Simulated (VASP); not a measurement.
# Fe (Pm-3m) in VASP: further runs

Fe is run at these levels: PBE; tasks: single point.

Everything below comes from runs of VASP 6.6.1. Logs are shortened: lines on timing, memory, paths and dates and some standing lists are left out, and cuts for length are marked.

## 1. The cell of the first run

Symmetry: Pm-3m, No. 221, cubic system. The conventional cell has a = 2.269 Å, b = 2.269 Å, c = 2.269 Å, α = 90.00°, β = 90.00°, γ = 90.00°. Within 3.0 Å of Fe (site symmetry m-3m) lie 6 Fe at 2.27 Å.

## 2. Single point, PBE

Contents of INCAR:

```
PREC = Accurate
ENCUT = 520
EDIFF = 1E-6
ISMEAR = -1
SIGMA = 0.1
LREAL = False
LASPH = True
NELM = 80
ALGO = Normal
ISIF = 2
LWAVE = False
LCHARG = False
GGA = PE
NBANDS = 10
```

Contents of KPOINTS:

```
Automatic mesh
0
Gamma
  7 7 7
```

Contents of POSCAR:

```
Fe
1.0
    2.2691808558      0.0000000000      0.0000000000
    0.0000000000      2.2691808558      0.0000000000
    0.0000000000      0.0000000000      2.2691808558
Fe
1
Direct
    0.0000000000      0.0000000000      0.0000000000
```

Potentials or basis: VASP PAW PBE potentials, release 64 (Fe).

Launch:

```console
$ cat potpaw_PBE.64/Fe/POTCAR > POTCAR
$ mpirun -np 1 vasp_std > vasp.out
```

OUTCAR:

```text
PREC = Accurate
   ENCUT = 520
   EDIFF = 1E-6
   ISMEAR = -1
   LREAL = False
   LASPH = True
   NELM = 80
   ISIF = 2
   GGA = PE

 ion  position               nearest neighbor table
   1  0.000  0.000  0.000-

  LATTYP: Found a simple cubic cell.
 ALAT       =     2.2691808558

  Lattice vectors:

 A1 = (   2.2691808558,   0.0000000000,   0.0000000000)
 A2 = (   0.0000000000,   2.2691808558,   0.0000000000)
 A3 = (   0.0000000000,   0.0000000000,   2.2691808558)

Analysis of symmetry for initial positions (statically):
=====================================================================
 Subroutine PRICEL returns:
 Original cell was already a primitive cell.

 Routine SETGRP: Setting up the symmetry group for a
 simple cubic supercell.

 Subroutine GETGRP returns: Found 48 space group operations
 (whereof 48 operations were pure point group operations)
 out of a pool of 48 trial point group operations.

The static configuration has the point symmetry O_h .

Analysis of symmetry for dynamics (positions and initial velocities):
=====================================================================
 Subroutine PRICEL returns:
 Original cell was already a primitive cell.

 Routine SETGRP: Setting up the symmetry group for a
 simple cubic supercell.

 Subroutine GETGRP returns: Found 48 space group operations
 (whereof 48 operations were pure point group operations)
 out of a pool of 48 trial point group operations.

The dynamic configuration has the point symmetry O_h .

 Subroutine INISYM returns: Found 48 space group operations
 (whereof 48 operations are pure point group operations),
 and found     1 'primitive' translations

----------------------------------------------------------------------------------------

                                     Primitive cell

  volume of cell :      11.6844

  direct lattice vectors                    reciprocal lattice vectors
     2.269180856  0.000000000  0.000000000     0.440687659  0.000000000  0.000000000
     0.000000000  2.269180856  0.000000000     0.000000000  0.440687659  0.000000000
     0.000000000  0.000000000  2.269180856     0.000000000  0.000000000  0.440687659

  length of vectors
     2.269180856  2.269180856  2.269180856     0.440687659  0.440687659  0.440687659

  position of ions in fractional coordinates (direct lattice)
     0.000000000  0.000000000  0.000000000

  ion indices of the primitive-cell ions
   primitive index   ion index
                 1           1

----------------------------------------------------------------------------------------

 KPOINTS: Automatic mesh

Automatic generation of k-mesh.
 Grid dimensions read from file:
 generate k-points for:    7    7    7

 Generating k-lattice:

  Cartesian coordinates                     Fractional coordinates (reciprocal lattice)
     0.062955380  0.000000000  0.000000000     0.142857143  0.000000000  0.000000000
     0.000000000  0.062955380  0.000000000     0.000000000  0.142857143  0.000000000
     0.000000000  0.000000000  0.062955380     0.000000000  0.000000000  0.142857143

  Length of vectors
     0.062955380  0.062955380  0.062955380

  Shift w.r.t. Gamma in fractional coordinates (k-lattice)
     0.000000000  0.000000000  0.000000000

 Subroutine IBZKPT returns following result:
 ===========================================

 Found     20 irreducible k-points:

 Following reciprocal coordinates:
            Coordinates               Weight
  0.000000  0.000000  0.000000      1.000000
  0.142857  0.000000  0.000000      6.000000
  0.285714  0.000000  0.000000      6.000000
  0.428571  0.000000  0.000000      6.000000
  0.142857  0.142857  0.000000     12.000000
  0.285714  0.142857  0.000000     24.000000
[... 12 lines left out ...]
  0.428571  0.428571  0.285714     24.000000
  0.428571  0.428571  0.428571      8.000000
   k-points           NKPTS =     20   k-points in BZ     NKDIM =     20   number of bands    NBANDS=     10
   number of dos      NEDOS =    301   number of ions     NIONS =      1
   total plane-waves  NPLWV =   5832
   dimension x,y,z NGX =    18 NGY =   18 NGZ =   18
   dimension x,y,z NGXF=    36 NGYF=   36 NGZF=   36
   ions per type =               1
   NGX,Y,Z   is equivalent  to a cutoff of  13.19, 13.19, 13.19 a.u.
   NGXF,Y,Z  is equivalent  to a cutoff of  26.37, 26.37, 26.37 a.u.
 SYSTEM =  unknown system
   PREC   = accura    normal or accurate (medium, high low for compatibility)
   ISTART =      0    job   : 0-new  1-cont  2-samecut
   ICHARG =      2    charge: 1-file 2-atom 10-const
   ISPIN  =      1    spin polarized calculation?
   LNONCOLLINEAR =      F non collinear calculations
   LSORBIT =      F    spin-orbit coupling
   LASPH  =      T    aspherical Exc in radial PAW
   ENCUT  =  520.0 eV  38.22 Ry    6.18 a.u.   4.22  4.22  4.22*2*pi/ulx,y,z
   NELM   =     80;   NELMIN=  2; NELMDL= -5     # of ELM steps
   EDIFF  = 0.1E-05   stopping-criterion for ELM
   LREAL  =      F    real-space projection
   EDIFFG = 0.1E-04   stopping-criterion for IOM
   NSW    =      0    number of steps for IOM
   IBRION =     -1    ionic relax: 0-MD 1-quasi-New 2-CG
   NFREE  =      0    steps in history (QN), initial steepest desc. (CG)
   ISIF   =      2    stress and relaxation
   ISYM   =      2    0-nonsym 1-usesym 2-fastsym
   POTIM  = 0.5000    time-step for ionic-motion
   TEBEG  =    0.0;   TEEND  =   0.0 temperature during run
   PSTRESS=    0.0 pullay stress
   NELECT =       8.0000    total number of electrons
   NUPDOWN=      -1.0000    fix difference up-down
   EMIN   =  10.00;   EMAX   =-10.00  energy-range for DOS
   EFERMI =   0.00;   METHOD = LEGACY
   ISMEAR =    -1;   SIGMA  =   0.10  broadening in eV -4-tet -1-fermi 0-gaus
   EFERMI_NEDOS =   21; number of points for ismear=-14 and -15
   IALGO  =     38    algorithm
   IMIX   =      4    mixing-type and parameters
     AMIX     =   0.40;   BMIX     =  1.00
     AMIX_MAG =   1.60;   BMIX_MAG =  1.00
  volume/ion in A,a.u.               =      11.68        78.85
  Fermi-wavevector in a.u.,A,eV,Ry     =   1.442898  2.726682 28.326724  2.081955
  Thomas-Fermi vector in A             =   2.561367
   LORBIT       =      0    0 simple, 1 ext, 2 COOP (PROOUT), +10 PAW based schemes
   GGA     = PE    functional components
   LHFCALC =     F    Hartree Fock is set to
   AEXX    =    0.0000 exact exchange contribution
   IVDW    =     0    specifies the selected vdW correction
   LEPSILON=     F    determine dielectric tensor
   LRPA    =     F    only Hartree local field effects (RPA)
 non-spin polarized calculation
  energy-cutoff  :      520.00
  volume of cell :       11.68
 maximum number of plane-waves:       320
 NGX is ok and might be reduce to    18
   NGX =  9   NGY =  9   NGZ =  9

 number of electron       7.9999999 magnetization

 Free energy of the ion-electron system (eV)
  ---------------------------------------------------
  ext. energy  EPLUGINS =         0.00000000
  ---------------------------------------------------
  free energy    TOTEN  =        -7.16810748 eV

  energy without entropy =       -7.08199955  energy(sigma->0) =       -7.12505352

 E-fermi :   5.7480     XC(G=0): -12.8885

 val. band max:        5.7331466214   @ k =   0.2857   0.0000   0.0000
 cond. band min:       5.7502677809   @ k =   0.4286   0.4286   0.2857
 fundamental gap:      0.0171211595
 Fermi energy:         5.7479838706

 k-point     1 :       0.0000    0.0000    0.0000
  band No.  band energies     occupation
      1      -2.4979      2.00000
      2       2.0019      2.00000
      3       2.0019      2.00000
      4       6.7388      0.00010
      5       6.7388      0.00010
      6       6.7388      0.00010
      7      26.4627      0.00000
      8      26.4627      0.00000
      9      26.4627      0.00000
     10      30.5298      0.00000

 k-point     2 :       0.1429    0.0000    0.0000
  band No.  band energies     occupation
      1      -1.8537      2.00000
      2       2.1168      2.00000
      3       2.3839      2.00000
      4       6.4128      0.00259
      5       6.4128      0.00259
      6       6.7651      0.00008
      7      21.6257      0.00000
      8      27.3774      0.00000
      9      27.3774      0.00000
     10      30.4317      0.00000

 k-point     3 :       0.2857    0.0000    0.0000
  band No.  band energies     occupation
      1      -0.1744      2.00000
      2       2.3833      2.00000
      3       3.3483      2.00000
      4       5.7331      1.07407
      5       5.7331      1.07405
      6       6.8243      0.00004
      7      16.0315      0.00000
      8      29.8488      0.00000
      9      29.8488      0.00000
     10      30.1557      0.00000

 k-point     4 :       0.4286    0.0000    0.0000
  band No.  band energies     occupation
      1       1.5899      2.00000
      2       2.6060      2.00000
      3       4.3640      2.00000
      4       5.2315      1.98863
      5       5.2315      1.98863
      6       6.8722      0.00003
      7      12.1420      0.00000
      8      29.8620      0.00000
      9      33.3647      0.00000
     10      33.3679      0.00000
[... 170 lines left out ...]
 k-point    18 :       0.4286    0.2857    0.2857
  band No.  band energies     occupation
      1       2.1333      2.00000
      2       3.4394      2.00000
      3       3.8992      2.00000
      4       5.2538      1.98582
      5       6.2121      0.01910
      6      10.8981      0.00000
      7      15.1579      0.00000
      8      22.3895      0.00000
      9      22.8812      0.00000
     10      26.7806      0.00000

 k-point    19 :       0.4286    0.4286    0.2857
  band No.  band energies     occupation
      1       1.8861      2.00000
      2       3.2802      2.00000
      3       3.3740      2.00000
      4       5.7503      0.98858
      5       7.3947      0.00000
      6      13.4360      0.00000
      7      16.3040      0.00000
      8      19.1014      0.00000
      9      21.6557      0.00000
     10      26.1544      0.00000

 k-point    20 :       0.4286    0.4286    0.4286
  band No.  band energies     occupation
      1       2.2804      2.00000
      2       2.5593      2.00000
      3       2.5593      2.00000
      4       7.4626      0.00000
      5       7.4626      0.00000
      6      16.1100      0.00000
      7      19.3010      0.00000
      8      19.3010      0.00000
      9      19.3145      0.00000
     10      25.1386      0.00000

------------------------ aborting loop because EDIFF is reached ----------------------------------------

  FORCE on cell =-STRESS in cart. coord.  units (eV):
  Direction    XX          YY          ZZ          XY          YZ          ZX
  --------------------------------------------------------------------------------------
  -------------------------------------------------------------------------------------
  Total       -0.0046159     -0.0046159     -0.0046159      0.0000000      0.0000000     -0.0000000
  in kB       -0.6329393     -0.6329393     -0.6329393      0.0000000      0.0000000     -0.0000000
  external PRESSURE =      -0.6329393 kB  Pullay stress =       0.0000000 kB

 VOLUME and BASIS-vectors are now :
 -----------------------------------------------------------------------------
  energy-cutoff  :      520.00
  volume of cell :       11.68
      direct lattice vectors                 reciprocal lattice vectors
     2.269180856  0.000000000  0.000000000     0.440687659  0.000000000  0.000000000
     0.000000000  2.269180856  0.000000000     0.000000000  0.440687659  0.000000000
     0.000000000  0.000000000  2.269180856     0.000000000  0.000000000  0.440687659

 POSITION                                       TOTAL-FORCE (eV/Angst)
 -----------------------------------------------------------------------------------
      0.00000      0.00000      0.00000         0.000000      0.000000      0.000000
 -----------------------------------------------------------------------------------
    total drift:                               -0.000000      0.000000      0.000000

  FREE ENERGIE OF THE ION-ELECTRON SYSTEM (eV)
  ---------------------------------------------------
  free  energy   TOTEN  =        -7.1681074824 eV

  energy  without entropy=       -7.0819995537  energy(sigma->0) =       -7.12505352
```

Run time: 4.5 s. Hardware: 1 thread of Intel Xeon Platinum 8488C (Sapphire Rapids), shared host; peak memory 0.12 GiB.

Results:

```yaml
Free_energy: -7.1681 eV
Pressure: -0.1 GPa
Band_gap_on_the_k_mesh: zero (band 4 reaches 7.46 eV, above the bottom of band 5 at 5.23 eV)
```

Caveat: the k points lie up to 0.40 Å⁻¹ apart; the run has no spin polarisation. Spin polarisation is off, so any magnetic state and its effect on volume and gap are missing.

## 3. Single point, PBE, collinear spin, ferromagnetic start (volume scaled by 0.88)

Contents of INCAR:

```
SYSTEM = Fe
  PREC = Accurate
  ENCUT = 520
  EDIFF = 1E-6
  ISMEAR = -1
  SIGMA = 0.05
  LREAL = .FALSE.
  LASPH = .TRUE.
  NELM = 150
  ALGO = Normal
  ISIF = 2
  LWAVE = .FALSE.
  LCHARG = .TRUE.
  ISPIN = 2
  MAGMOM = 2.367
  LORBIT = 11
  LMAXMIX = 4
  GGA = PE
  LELF = .TRUE.
  LVHAR = .TRUE.
  NBANDS = 14
```

Contents of KPOINTS:

```
regular mesh
0
G
  15 15 15
  0 0 0
```

Contents of POSCAR:

```
Fe
1.0
    2.2724207056      0.0000000000      0.0000000000
    0.0000000000      2.2724207056      0.0000000000
    0.0000000000      0.0000000000      2.2724207056
Fe
1
Direct
    0.0000000000      0.0000000000      0.0000000000
```

Potentials or basis: VASP PAW PBE potentials, release 64 (Fe).

Launch:

```console
$ cat potpaw_PBE.64/Fe/POTCAR > POTCAR
$ mpirun -np 1 vasp_std > vasp.out
```

It took 81 s on 1 thread of AMD EPYC 7R13, shared host; peak memory 0.11 GiB.

The run converged. Its results:

| Property | Result |
| --- | --- |
| Free energy | -7.4055 eV |
| Pressure | 20.9 GPa |
| Net moment | 2.18 μB per cell |
| Site moments | Fe +2.16 μB |
| Valence electrons inside the program's atomic spheres | Fe 7.41 |

Levels at points of the mesh, in eV from the Fermi level:
Spin up:
```tsv
k point	band 1	band 2	band 3	band 4	band 5	band 6	band 7	band 8	band 9	band 10
(0.00, 0.00, 0.00)	-8.42	-4.30	-4.30	-0.23	-0.23	-0.23	20.32	20.32	20.32	24.51
```
Spin down:
```tsv
k point	band 1	band 2	band 3	band 4	band 5	band 6
(0.00, 0.00, 0.00)	-8.13	-3.00	-3.00	2.63	2.63	2.63
```

## 4. Single point, PBE, collinear spin, ferromagnetic start (volume scaled by 0.92)

Contents of INCAR:

```
ALGO = Normal
EDIFF = 1E-6
ENCUT = 520
GGA = PE
ISIF = 2
ISMEAR = -1
ISPIN = 2
LASPH = True
LCHARG = True
LELF = True
LMAXMIX = 4
LORBIT = 11
LREAL = False
LVHAR = True
LWAVE = False
MAGMOM = 2.367
NBANDS = 14
NELM = 150
PREC = Accurate
SIGMA = 0.05
```

Contents of KPOINTS:

```
k-points
0
Gamma
  15 15 15
```

Contents of POSCAR:

```
Fe
1.0
    2.3063424337      0.0000000000      0.0000000000
    0.0000000000      2.3063424337      0.0000000000
    0.0000000000      0.0000000000      2.3063424337
Fe
1
Direct
    0.0000000000      0.0000000000      0.0000000000
```

Launch:

```console
$ cat potpaw_PBE.64/Fe/POTCAR > POTCAR
$ mpirun -np 1 vasp_std > vasp.out
```

It took 70 s on 1 thread of AMD EPYC 7R13, shared host; peak memory 0.11 GiB.

The run converged. Its results:

- Free energy: -7.4596 eV
- Pressure: 11.9 GPa
- Net moment: 2.25 μB per cell
- Site moments: Fe +2.23 μB
- Valence electrons inside the program's atomic spheres: Fe 7.32

Levels at points of the mesh, in eV from the Fermi level:
Spin up:
| k point | band 3 | band 4 | band 5 | band 6 | band 7 | band 8 |
| --- | --- | --- | --- | --- | --- | --- |
| (0.00, 0.00, 0.00) | -4.11 | -0.32 | -0.32 | -0.32 | 19.76 | 19.76 |
Spin down:
| k point | band 1 | band 2 | band 3 | band 4 | band 5 | band 6 | band 7 |
| --- | --- | --- | --- | --- | --- | --- | --- |
| (0.00, 0.00, 0.00) | -7.87 | -2.74 | -2.74 | 2.59 | 2.59 | 2.59 | 20.38 |

## 5. Overview

```csv
spin,cell,k mesh,smearing,gap on the mesh (eV),pressure (GPa),moment (μB)
off,"a = 2.269 Å, 1 atom",7 × 7 × 7,fermi-dirac 0.1 eV,none,-0.1,-
"collinear, ferromagnetic start","a = 2.272 Å, 1 atom",15 × 15 × 15,fermi-dirac 0.05 eV,none,20.9,2.18
"collinear, ferromagnetic start","a = 2.306 Å, 1 atom",15 × 15 × 15,fermi-dirac 0.05 eV,none,11.9,2.25
```

Alike in all rows: task single point; level PBE; potentials or basis VASP PAW PBE potentials, release 64 (Fe); cutoff (eV) 520.

Caveats: some runs use coarse meshes.

Total energies depend on the potentials used, so only differences within one code and one set of settings carry meaning.
